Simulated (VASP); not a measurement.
# Ca3CoGe (Pm-3m) in VASP: single point with PBE

Aim: the single point of Ca3CoGe with PBE.

All numbers are computed with VASP 6.6.1; they aren't measurements. Logs are shortened: lines on timing, memory, paths and dates and some standing lists are left out, and cuts for length are marked.

## Step 1: The cell of the first run

Symmetry: Pm-3m, No. 221, cubic system. The conventional cell has a = 4.841 Å, b = 4.841 Å, c = 4.841 Å, α = 90.00°, β = 90.00°, γ = 90.00°. Co (site symmetry m-3m) has 6 Ca at 2.42 Å within 3.2 Å. Within 4.5 Å of Ge (site symmetry m-3m) lie 12 Ca at 3.42 Å and 8 Co at 4.19 Å. Ca (site symmetry 4/mmm) has 2 Co at 2.42 Å within 3.2 Å.

## Step 2: Single point, PBE

File INCAR:

```
SYSTEM = Ca3CoGe
ALGO     = Normal         ! electronic algorithm
EDIFF    = 1E-6           ! SCF threshold, eV
ENCUT    = 600            ! plane-wave cutoff, eV
GGA      = PE             ! functional
GGA_COMPAT= .False.      
ISIF     = 2              ! what is computed and relaxed
ISMEAR   = -1             ! smearing method
LASPH    = .True.         ! aspherical terms in the spheres
LCHARG   = .False.        ! write CHGCAR
LREAL    = .False.        ! projectors in reciprocal space
LWAVE    = .False.        ! write WAVECAR
NBANDS   = 34             ! bands
NELM     = 120            ! most SCF steps
PREC     = Accurate       ! precision mode
SIGMA    = 0.1            ! smearing width, eV
```

File KPOINTS:

```
k-points
0
Gamma
  7 7 7
  0 0 0
```

File POSCAR:

```
Ca3CoGe
1.0
    4.8413230000      0.0000000000      0.0000000000
    0.0000000000      4.8413230000      0.0000000000
    0.0000000000      0.0000000000      4.8413230000
Co Ge Ca
1 1 3
Direct
    0.5000000000      0.5000000000      0.5000000000
    0.0000000000      0.0000000000      0.0000000000
    0.0000000000      0.5000000000      0.5000000000
    0.5000000000      0.0000000000      0.5000000000
    0.5000000000      0.5000000000      0.0000000000
```

Potentials or basis: VASP PAW PBE potentials, release 64 (Co, Ge_d, Ca_sv).

The run is started by

```console
$ cat potpaw_PBE.64/Co/POTCAR potpaw_PBE.64/Ge_d/POTCAR potpaw_PBE.64/Ca_sv/POTCAR > POTCAR
$ mpirun -np 1 vasp_std > vasp.out
```

OUTCAR:

```text
SYSTEM = Ca3CoGe
   EDIFF = 1E-6
   ENCUT = 600
   GGA = PE
   ISIF = 2
   ISMEAR = -1
   LASPH = .True.
   LREAL = .False.
   NELM = 120
   PREC = Accurate

 ion  position               nearest neighbor table
   1  0.500  0.500  0.500-   3 2.42   4 2.42   5 2.42   5 2.42   4 2.42   3 2.42
   2  0.000  0.000  0.000-
   3  0.000  0.500  0.500-   1 2.42   1 2.42
   4  0.500  0.000  0.500-   1 2.42   1 2.42
   5  0.500  0.500  0.000-   1 2.42   1 2.42

  LATTYP: Found a simple cubic cell.
 ALAT       =     4.8413230000

  Lattice vectors:

 A1 = (   4.8413230000,   0.0000000000,   0.0000000000)
 A2 = (   0.0000000000,   4.8413230000,   0.0000000000)
 A3 = (   0.0000000000,   0.0000000000,   4.8413230000)

Analysis of symmetry for initial positions (statically):
=====================================================================
 Subroutine PRICEL returns:
 Original cell was already a primitive cell.

 Routine SETGRP: Setting up the symmetry group for a
 simple cubic supercell.

 Subroutine GETGRP returns: Found 48 space group operations
 (whereof 48 operations were pure point group operations)
 out of a pool of 48 trial point group operations.

The static configuration has the point symmetry O_h .

Analysis of symmetry for dynamics (positions and initial velocities):
=====================================================================
 Subroutine PRICEL returns:
 Original cell was already a primitive cell.

 Routine SETGRP: Setting up the symmetry group for a
 simple cubic supercell.

 Subroutine GETGRP returns: Found 48 space group operations
 (whereof 48 operations were pure point group operations)
 out of a pool of 48 trial point group operations.

The dynamic configuration has the point symmetry O_h .

 Subroutine INISYM returns: Found 48 space group operations
 (whereof 48 operations are pure point group operations),
 and found     1 'primitive' translations

----------------------------------------------------------------------------------------

                                     Primitive cell

  volume of cell :     113.4729

  direct lattice vectors                    reciprocal lattice vectors
     4.841323000  0.000000000  0.000000000     0.206555109  0.000000000  0.000000000
     0.000000000  4.841323000  0.000000000     0.000000000  0.206555109  0.000000000
     0.000000000  0.000000000  4.841323000     0.000000000  0.000000000  0.206555109

  length of vectors
     4.841323000  4.841323000  4.841323000     0.206555109  0.206555109  0.206555109

  position of ions in fractional coordinates (direct lattice)
     0.500000000  0.500000000  0.500000000
     0.000000000  0.000000000  0.000000000
     0.000000000  0.500000000  0.500000000
     0.500000000  0.000000000  0.500000000
     0.500000000  0.500000000  0.000000000

  ion indices of the primitive-cell ions
   primitive index   ion index
                 1           1
                 2           2
                 3           3
                 4           4
                 5           5

----------------------------------------------------------------------------------------

 KPOINTS: k-points

Automatic generation of k-mesh.
 Grid dimensions read from file:
 generate k-points for:    7    7    7

 Generating k-lattice:

  Cartesian coordinates                     Fractional coordinates (reciprocal lattice)
     0.029507873  0.000000000  0.000000000     0.142857143  0.000000000  0.000000000
     0.000000000  0.029507873  0.000000000     0.000000000  0.142857143  0.000000000
     0.000000000  0.000000000  0.029507873     0.000000000  0.000000000  0.142857143

  Length of vectors
     0.029507873  0.029507873  0.029507873

  Shift w.r.t. Gamma in fractional coordinates (k-lattice)
     0.000000000  0.000000000  0.000000000

 Subroutine IBZKPT returns following result:
 ===========================================

 Found     20 irreducible k-points:

 Following reciprocal coordinates:
            Coordinates               Weight
  0.000000  0.000000  0.000000      1.000000
  0.142857  0.000000  0.000000      6.000000
  0.285714  0.000000  0.000000      6.000000
  0.428571  0.000000  0.000000      6.000000
  0.142857  0.142857  0.000000     12.000000
  0.285714  0.142857  0.000000     24.000000
[... 12 lines left out ...]
  0.428571  0.428571  0.285714     24.000000
  0.428571  0.428571  0.428571      8.000000
   k-points           NKPTS =     20   k-points in BZ     NKDIM =     20   number of bands    NBANDS=     34
   number of dos      NEDOS =    301   number of ions     NIONS =      5
   total plane-waves  NPLWV =  64000
   dimension x,y,z NGX =    40 NGY =   40 NGZ =   40
   dimension x,y,z NGXF=    80 NGYF=   80 NGZF=   80
   ions per type =               1   1   3
   NGX,Y,Z   is equivalent  to a cutoff of  13.74, 13.74, 13.74 a.u.
   NGXF,Y,Z  is equivalent  to a cutoff of  27.47, 27.47, 27.47 a.u.
 SYSTEM =  Ca3CoGe
   PREC   = accura    normal or accurate (medium, high low for compatibility)
   ISTART =      0    job   : 0-new  1-cont  2-samecut
   ICHARG =      2    charge: 1-file 2-atom 10-const
   ISPIN  =      1    spin polarized calculation?
   LNONCOLLINEAR =      F non collinear calculations
   LSORBIT =      F    spin-orbit coupling
   LASPH  =      T    aspherical Exc in radial PAW
   ENCUT  =  600.0 eV  44.10 Ry    6.64 a.u.   9.67  9.67  9.67*2*pi/ulx,y,z
   NELM   =    120;   NELMIN=  2; NELMDL= -5     # of ELM steps
   EDIFF  = 0.1E-05   stopping-criterion for ELM
   LREAL  =      F    real-space projection
   EDIFFG = 0.1E-04   stopping-criterion for IOM
   NSW    =      0    number of steps for IOM
   IBRION =     -1    ionic relax: 0-MD 1-quasi-New 2-CG
   NFREE  =      0    steps in history (QN), initial steepest desc. (CG)
   ISIF   =      2    stress and relaxation
   ISYM   =      2    0-nonsym 1-usesym 2-fastsym
   POTIM  = 0.5000    time-step for ionic-motion
   TEBEG  =    0.0;   TEEND  =   0.0 temperature during run
   PSTRESS=    0.0 pullay stress
   NELECT =      53.0000    total number of electrons
   NUPDOWN=      -1.0000    fix difference up-down
   EMIN   =  10.00;   EMAX   =-10.00  energy-range for DOS
   EFERMI =   0.00;   METHOD = LEGACY
   ISMEAR =    -1;   SIGMA  =   0.10  broadening in eV -4-tet -1-fermi 0-gaus
   EFERMI_NEDOS =   21; number of points for ismear=-14 and -15
   IALGO  =     38    algorithm
   IMIX   =      4    mixing-type and parameters
     AMIX     =   0.40;   BMIX     =  1.00
     AMIX_MAG =   1.60;   BMIX_MAG =  1.00
  volume/ion in A,a.u.               =      22.69       153.15
  Fermi-wavevector in a.u.,A,eV,Ry     =   1.270192  2.400315 21.951475  1.613388
  Thomas-Fermi vector in A             =   2.403193
   LORBIT       =      0    0 simple, 1 ext, 2 COOP (PROOUT), +10 PAW based schemes
   GGA     = PE    functional components
   LHFCALC =     F    Hartree Fock is set to
   AEXX    =    0.0000 exact exchange contribution
   IVDW    =     0    specifies the selected vdW correction
   LEPSILON=     F    determine dielectric tensor
   LRPA    =     F    only Hartree local field effects (RPA)
 non-spin polarized calculation
  energy-cutoff  :      600.00
  volume of cell :      113.47
 maximum number of plane-waves:      3815
 NGX is ok and might be reduce to    40

 number of electron      53.0000034 magnetization

 Free energy of the ion-electron system (eV)
  ---------------------------------------------------
  ext. energy  EPLUGINS =         0.00000000
  ---------------------------------------------------
  free energy    TOTEN  =       -15.79652767 eV

  energy without entropy =      -15.62654386  energy(sigma->0) =      -15.71153577

 E-fermi :   4.0350     XC(G=0):  -9.7720

 val. band max:        4.0063388550   @ k =   0.2857   0.2857   0.0000
 cond. band min:       4.0712653313   @ k =   0.4286   0.1429   0.1429
 fundamental gap:      0.0649264763
 Fermi energy:         4.0350454602

 k-point     1 :       0.0000    0.0000    0.0000
  band No.  band energies     occupation
      1     -36.0039      2.00000
      2     -35.9201      2.00000
      3     -35.9201      2.00000
      4     -19.5409      2.00000
      5     -19.5409      2.00000
      6     -19.5409      2.00000
[... 26 lines left out ...]
     33       7.1742      0.00000
     34       8.9516      0.00000

 k-point     2 :       0.1429    0.0000    0.0000
  band No.  band energies     occupation
      1     -35.9999      2.00000
      2     -35.9231      2.00000
      3     -35.9200      2.00000
      4     -19.5411      2.00000
      5     -19.5411      2.00000
      6     -19.5409      2.00000
[... 26 lines left out ...]
     33       7.2222      0.00000
     34       8.7973      0.00000

 k-point     3 :       0.2857    0.0000    0.0000
  band No.  band energies     occupation
      1     -35.9896      2.00000
      2     -35.9315      2.00000
      3     -35.9199      2.00000
      4     -19.5415      2.00000
      5     -19.5415      2.00000
      6     -19.5409      2.00000
[... 26 lines left out ...]
     33       7.3709      0.00000
     34       8.4242      0.00000
[... 556 lines left out ...]
 k-point    19 :       0.4286    0.4286    0.2857
  band No.  band energies     occupation
      1     -35.9502      2.00000
      2     -35.9419      2.00000
      3     -35.9392      2.00000
      4     -19.5414      2.00000
      5     -19.5414      2.00000
      6     -19.5412      2.00000
[... 26 lines left out ...]
     33       7.8455      0.00000
     34       7.9797      0.00000

 k-point    20 :       0.4286    0.4286    0.4286
  band No.  band energies     occupation
      1     -35.9460      2.00000
      2     -35.9418      2.00000
      3     -35.9418      2.00000
      4     -19.5412      2.00000
      5     -19.5411      2.00000
      6     -19.5411      2.00000
[... 26 lines left out ...]
     33       7.7869      0.00000
     34       7.8498      0.00000

------------------------ aborting loop because EDIFF is reached ----------------------------------------

  FORCE on cell =-STRESS in cart. coord.  units (eV):
  Direction    XX          YY          ZZ          XY          YZ          ZX
  --------------------------------------------------------------------------------------
  -------------------------------------------------------------------------------------
  Total        7.1965951      7.1965951      7.1965951     -0.0000000      0.0000000     -0.0000000
  in kB      101.6121119    101.6121119    101.6121119     -0.0000000      0.0000000     -0.0000000
  external PRESSURE =     101.6121119 kB  Pullay stress =       0.0000000 kB

 VOLUME and BASIS-vectors are now :
 -----------------------------------------------------------------------------
  energy-cutoff  :      600.00
  volume of cell :      113.47
      direct lattice vectors                 reciprocal lattice vectors
     4.841323000  0.000000000  0.000000000     0.206555109  0.000000000  0.000000000
     0.000000000  4.841323000  0.000000000     0.000000000  0.206555109  0.000000000
     0.000000000  0.000000000  4.841323000     0.000000000  0.000000000  0.206555109

 POSITION                                       TOTAL-FORCE (eV/Angst)
 -----------------------------------------------------------------------------------
      2.42066      2.42066      2.42066         0.000000      0.000000      0.000000
      0.00000      0.00000      0.00000         0.000000      0.000000      0.000000
      0.00000      2.42066      2.42066         0.000000      0.000000      0.000000
      2.42066      0.00000      2.42066         0.000000      0.000000      0.000000
      2.42066      2.42066      0.00000         0.000000      0.000000      0.000000
 -----------------------------------------------------------------------------------
    total drift:                               -0.000000      0.000000     -0.000000

  FREE ENERGIE OF THE ION-ELECTRON SYSTEM (eV)
  ---------------------------------------------------
  free  energy   TOTEN  =       -15.7965276706 eV

  energy  without entropy=      -15.6265438596  energy(sigma->0) =      -15.71153577
```

Run time: 2.5 min. Hardware: 1 thread of Intel Xeon 8481C, shared host; peak memory 0.3 GiB.

Results:

```yaml
Free_energy: -15.7965 eV
Pressure: 10.2 GPa
Band_gap_on_the_k_mesh: zero (an odd number of electrons rules out a gap without spin polarisation)
```

Caveat: the cell stands under pressure; the run has no spin polarisation. Spin polarisation is off, so any magnetic state and its effect on volume and gap are missing.

The gap in the log of VASP goes by the Fermi energy; the results here count the filled bands.